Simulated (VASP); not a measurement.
# Ir (I4/mmm) in VASP: notebook

Ir is run at these levels: PBE; tasks: single point.

Program: VASP 6.6.1. These are calculated values, not measurements. Logs are shortened: lines on timing, memory, paths and dates and some standing lists are left out, and cuts for length are marked.

## Step 1: The cell of the first run

The typed cell holds 2 atoms: a = 3.868 Å, b = 3.868 Å, c = 2.737 Å, α = 90.00°, β = 134.96°, γ = 90.00°.

## Step 2: Single point, PBE

INCAR

```
SYSTEM = Ir
ALGO     = Normal         ! electronic algorithm
EDIFF    = 1E-6           ! SCF threshold, eV
ENCUT    = 500            ! plane-wave cutoff, eV
GGA      = PE             ! functional
GGA_COMPAT= .False.      
ISIF     = 2              ! what is computed and relaxed
ISMEAR   = 0              ! smearing method
LASPH    = .True.         ! aspherical terms in the spheres
LCHARG   = .True.         ! write CHGCAR
LELF     = .True.         ! ELF
LREAL    = .False.        ! projectors in reciprocal space
LVHAR    = .True.       
LWAVE    = .False.        ! write WAVECAR
NBANDS   = 16             ! bands
NELM     = 120            ! most SCF steps
PREC     = Accurate       ! precision mode
SIGMA    = 0.1            ! smearing width, eV
```

KPOINTS

```
k-points
0
Gamma
  9 9 18
  0 0 0
```

POSCAR

```
Ir
1.0
    3.8679403904      0.0000000000      0.0000000000
    0.0000000000      3.8679403904      0.0000000000
   -1.9339701952      0.0000000000      1.9369549005
Ir
2
Direct
    0.0000000000      0.0000000000      0.0000000000
    0.5000000000      0.5000000000      0.0000000000
```

Potentials or basis: VASP PAW PBE potentials, release 64 (Ir).

Launch:

```console
$ cat potpaw_PBE.64/Ir/POTCAR > POTCAR
$ mpirun -np 1 vasp_std > vasp.out
```

OUTCAR:

```text
SYSTEM = Ir
   EDIFF = 1E-6
   ENCUT = 500
   GGA = PE
   ISIF = 2
   ISMEAR = 0
   LASPH = .True.
   LREAL = .False.
   NELM = 120
   PREC = Accurate

 ion  position               nearest neighbor table
   1  0.000  0.000  0.000-   2 2.74   2 2.74   2 2.74   2 2.74   2 2.74   2 2.74   2 2.74   2 2.74

   2  0.500  0.500  0.000-   1 2.74   1 2.74   1 2.74   1 2.74   1 2.74   1 2.74   1 2.74   1 2.74

  LATTYP: Found a base centered orthorhombic cell.
 ALAT       =     3.8679403904
 B/A-ratio  =     1.0015433047
 C/A-ratio  =     1.0000000000

  Lattice vectors:

 A1 = (  -1.9339701952,   0.0000000000,  -1.9369549005)
 A2 = (  -1.9339701952,   0.0000000000,   1.9369549005)
 A3 = (   0.0000000000,   3.8679403904,   0.0000000000)

Analysis of symmetry for initial positions (statically):
=====================================================================
 Subroutine PRICEL returns following result:

  LATTYP: Found a body centered tetragonal cell.
 ALAT       =     2.7350468793
 C/A-ratio  =     1.4163961248

  Lattice vectors:

 A1 = (   0.0000000000,  -1.9339701952,  -1.9369549005)
 A2 = (   0.0000000000,   1.9339701952,  -1.9369549005)
 A3 = (   1.9339701952,  -0.0000000000,   1.9369549005)

   2 primitive cells build up your supercell.

 Routine SETGRP: Setting up the symmetry group for a
 base centered orthorhombic supercell.

 Subroutine GETGRP returns: Found  8 space group operations
 (whereof  8 operations were pure point group operations)
 out of a pool of  8 trial point group operations.

The static configuration has the point symmetry D_2h.

Analysis of symmetry for dynamics (positions and initial velocities):
=====================================================================
 Subroutine PRICEL returns following result:

  LATTYP: Found a body centered tetragonal cell.
 ALAT       =     2.7350468793
 C/A-ratio  =     1.4163961248

  Lattice vectors:

 A1 = (   0.0000000000,  -1.9339701952,  -1.9369549005)
 A2 = (   0.0000000000,   1.9339701952,  -1.9369549005)
 A3 = (   1.9339701952,  -0.0000000000,   1.9369549005)

   2 primitive cells build up your supercell.

 Routine SETGRP: Setting up the symmetry group for a
[... 84 lines left out ...]
  0.333333  0.444444 -0.000000      8.000000
 [... further k-points ...]
   k-points           NKPTS =    250   k-points in BZ     NKDIM =    250   number of bands    NBANDS=     16
   number of dos      NEDOS =    301   number of ions     NIONS =      2
   total plane-waves  NPLWV =  15680
   dimension x,y,z NGX =    28 NGY =   28 NGZ =   20
   dimension x,y,z NGXF=    56 NGYF=   56 NGZF=   40
   ions per type =               2
   NGX,Y,Z   is equivalent  to a cutoff of  12.03, 12.03, 12.15 a.u.
   NGXF,Y,Z  is equivalent  to a cutoff of  24.07, 24.07, 24.29 a.u.
 SYSTEM =  Ir
   PREC   = accura    normal or accurate (medium, high low for compatibility)
   ISTART =      0    job   : 0-new  1-cont  2-samecut
   ICHARG =      2    charge: 1-file 2-atom 10-const
   ISPIN  =      1    spin polarized calculation?
   LNONCOLLINEAR =      F non collinear calculations
   LSORBIT =      F    spin-orbit coupling
   LASPH  =      T    aspherical Exc in radial PAW
   ENCUT  =  500.0 eV  36.75 Ry    6.06 a.u.   7.05  7.05  4.99*2*pi/ulx,y,z
   NELM   =    120;   NELMIN=  2; NELMDL= -5     # of ELM steps
   EDIFF  = 0.1E-05   stopping-criterion for ELM
   LREAL  =      F    real-space projection
[... 7 lines left out ...]
   TEBEG  =    0.0;   TEEND  =   0.0 temperature during run
   PSTRESS=    0.0 pullay stress
   NELECT =      18.0000    total number of electrons
   NUPDOWN=      -1.0000    fix difference up-down
   EMIN   =  10.00;   EMAX   =-10.00  energy-range for DOS
   EFERMI =   0.00;   METHOD = LEGACY
   ISMEAR =     0;   SIGMA  =   0.10  broadening in eV -4-tet -1-fermi 0-gaus
   EFERMI_NEDOS =   21; number of points for ismear=-14 and -15
   IALGO  =     38    algorithm
   IMIX   =      4    mixing-type and parameters
     AMIX     =   0.40;   BMIX     =  1.00
     AMIX_MAG =   1.60;   BMIX_MAG =  1.00
  volume/ion in A,a.u.               =      14.49        97.78
  Fermi-wavevector in a.u.,A,eV,Ry     =   1.396816  2.639600 26.546272  1.951096
  Thomas-Fermi vector in A             =   2.520134
   LORBIT       =      0    0 simple, 1 ext, 2 COOP (PROOUT), +10 PAW based schemes
   GGA     = PE    functional components
   LHFCALC =     F    Hartree Fock is set to
   AEXX    =    0.0000 exact exchange contribution
   IVDW    =     0    specifies the selected vdW correction
   LEPSILON=     F    determine dielectric tensor
   LRPA    =     F    only Hartree local field effects (RPA)
 non-spin polarized calculation
 Gauss-broadening in eV      SIGMA  =   0.10
  energy-cutoff  :      500.00
  volume of cell :       28.98
 maximum number of plane-waves:       756
   NGX = 13   NGY = 15   NGZ =  9

 number of electron      18.0000002 magnetization

 Free energy of the ion-electron system (eV)
  ---------------------------------------------------
  ext. energy  EPLUGINS =         0.00000000
  ---------------------------------------------------
  free energy    TOTEN  =       -17.71026238 eV

  energy without entropy =      -17.70077808  energy(sigma->0) =      -17.70552023

 E-fermi :  10.0035     XC(G=0): -13.8465

 val. band max:       10.0017020765   @ k =   0.4444   0.2222   0.0556
 cond. band min:      10.0045845739   @ k =   0.3333   0.0000  -0.0000
 fundamental gap:      0.0028824974
 Fermi energy:        10.0034828416

 k-point     1 :       0.0000    0.0000    0.0000
  band No.  band energies     occupation
      1      -0.8675      2.00000
      2       2.3554      2.00000
      3       2.9127      2.00000
      4       6.2355      2.00000
      5       6.2549      2.00000
      6       6.2549      2.00000
[... 433 lines left out ...]
      3       5.8636      2.00000
      4       6.2475      2.00000
      5       6.4646      2.00000
      6       6.6680      2.00000
[... 8 lines left out ...]
     15      25.0172      0.00000
     16      25.1045      0.00000

 [... further k-points ...]
[... 5 lines left out ...]
  --------------------------------------------------------------------------------------
  -------------------------------------------------------------------------------------
  Total        0.1363876      0.1364675      0.0348207      0.0000000      0.0000000     -0.0000000
  in kB        7.5406079      7.5450282      1.9251688      0.0000000      0.0000000     -0.0000000
  external PRESSURE =       5.6702683 kB  Pullay stress =       0.0000000 kB

 VOLUME and BASIS-vectors are now :
 -----------------------------------------------------------------------------
  energy-cutoff  :      500.00
  volume of cell :       28.98
      direct lattice vectors                 reciprocal lattice vectors
     3.867940390  0.000000000  0.000000000     0.258535525  0.000000000  0.258137141
     0.000000000  3.867940390  0.000000000     0.000000000  0.258535525  0.000000000
    -1.933970195  0.000000000  1.936954900     0.000000000  0.000000000  0.516274282

 POSITION                                       TOTAL-FORCE (eV/Angst)
 -----------------------------------------------------------------------------------
      0.00000      0.00000      0.00000         0.000000      0.000000      0.000000
      1.93397      1.93397      0.00000        -0.000000     -0.000000      0.000000
 -----------------------------------------------------------------------------------
    total drift:                               -0.000000      0.000000      0.000000

  FREE ENERGIE OF THE ION-ELECTRON SYSTEM (eV)
  ---------------------------------------------------
  free  energy   TOTEN  =       -17.7102623804 eV

  energy  without entropy=      -17.7007780768  energy(sigma->0) =      -17.70552023
```

OSZICAR:

```text
N       E                     dE             d eps       ncg     rms          rms(c)
DAV:   1     0.142364297899E+03    0.14236E+03   -0.80744E+03  8040   0.108E+03
DAV:   2    -0.151420171758E+02   -0.15751E+03   -0.14161E+03  8008   0.302E+02
DAV:   3    -0.187985484805E+02   -0.36565E+01   -0.36099E+01 10976   0.553E+01
DAV:   4    -0.188397659382E+02   -0.41217E-01   -0.41209E-01  9184   0.503E+00
DAV:   5    -0.188409150303E+02   -0.11491E-02   -0.11491E-02 11096   0.867E-01    0.202E+01
DAV:   6    -0.178895984552E+02    0.95132E+00   -0.12106E+00 10120   0.141E+01    0.811E+00
DAV:   7    -0.177220981359E+02    0.16750E+00   -0.36789E-01 10896   0.730E+00    0.205E+00
DAV:   8    -0.177168158153E+02    0.52823E-02   -0.45903E-03  9040   0.562E-01    0.145E+00
DAV:   9    -0.177102526014E+02    0.65632E-02   -0.52129E-03  9816   0.889E-01    0.311E-02
DAV:  10    -0.177102571152E+02   -0.45139E-05   -0.32331E-05 12688   0.505E-02    0.171E-02
DAV:  11    -0.177102619740E+02   -0.48588E-05   -0.25081E-06  9984   0.135E-02    0.384E-03
DAV:  12    -0.177102623804E+02   -0.40639E-06   -0.62006E-08  6184   0.268E-03
   1 F= -.17710262E+02 E0= -.17705520E+02  d E =-.948430E-02
```

It took 2.4 min on 1 thread of Intel Xeon 8481C, shared host; peak memory 0.22 GiB.

Results:

```yaml
Free_energy: -17.7103 eV
Pressure: 0.6 GPa
Band_gap_on_the_k_mesh: zero (bands 9 and 10 overlap by 2.80 eV)
```

Stress tensor (GPa, compression positive):
```
0.75 0.00 0.00
0.00 0.75 0.00
0.00 0.00 0.19
```

Levels at points of the mesh, in eV from the Fermi level:
```tsv
k point	band 6	band 7	band 8	band 9	band 10	band 11	band 12	band 13
(0.00, 0.00, 0.00)	-3.75	-1.18	-1.15	0.81	1.39	1.41	1.71	10.19
(0.00, 0.00, 0.50)	0.81	1.39	1.40	1.40	1.41	1.68	1.71	10.15
```

Caveat: spin-orbit coupling is left out, which moves the levels of the heavy elements.

## Step 3: Single point, PBE

INCAR

```
PREC     = Accurate       # precision mode
ENCUT    = 500            # plane-wave cutoff, eV
EDIFF    = 1E-6           # SCF threshold, eV
ISMEAR   = -4             # smearing method
SIGMA    = 0.1            # smearing width, eV
LREAL    = F              # projectors in reciprocal space
LASPH    = T              # aspherical terms in the spheres
NELM     = 120            # most SCF steps
ALGO     = Normal         # electronic algorithm
ISIF     = 2              # what is computed and relaxed
LWAVE    = F              # write WAVECAR
LCHARG   = F              # write CHGCAR
GGA      = PE             # functional
NBANDS   = 16             # bands
GGA_COMPAT= F
```

KPOINTS

```
regular mesh
0
Gamma
  9 9 18
```

POSCAR, as its differences from that of step 2:

```diff
@@ -4,3 +4,3 @@
     0.0000000000      3.8679403904      0.0000000000
-   -1.9339701952      0.0000000000      1.9369549005
+   -1.9339701952      0.0000000000      1.9360589860
 Ir
```

Potentials or basis: VASP PAW PBE potentials, release 64 (Ir).

Launch:

```console
$ cat potpaw_PBE.64/Ir/POTCAR > POTCAR
$ mpirun -np 1 vasp_std > vasp.out
```

Wall time 2.5 min (1 thread of Intel Xeon 8481C, shared host); peak memory 0.23 GiB.

Results (log left out):

| Property | Result |
| --- | --- |
| Free energy | -17.5926 eV |
| Pressure | 1.7 GPa |
| Band gap on the k mesh | zero (bands 9 and 10 overlap by 2.80 eV) |

Stress tensor (GPa, compression positive):
```
1.69 0.00 0.00
0.00 1.96 0.00
0.00 0.00 1.55
```

Levels at points of the mesh, in eV from the Fermi level:
```csv
k point,band 7,band 8,band 9,band 10,band 11,band 12
"(0.00, 0.00, 0.00)",-1.14,-1.12,0.85,1.43,1.45,1.74
"(0.00, 0.00, 0.50)",1.43,1.44,1.44,1.45,1.72,1.74
```

Caveat: spin-orbit coupling is left out, which moves the levels of the heavy elements; tetrahedron occupations give inexact forces and stress in metals.
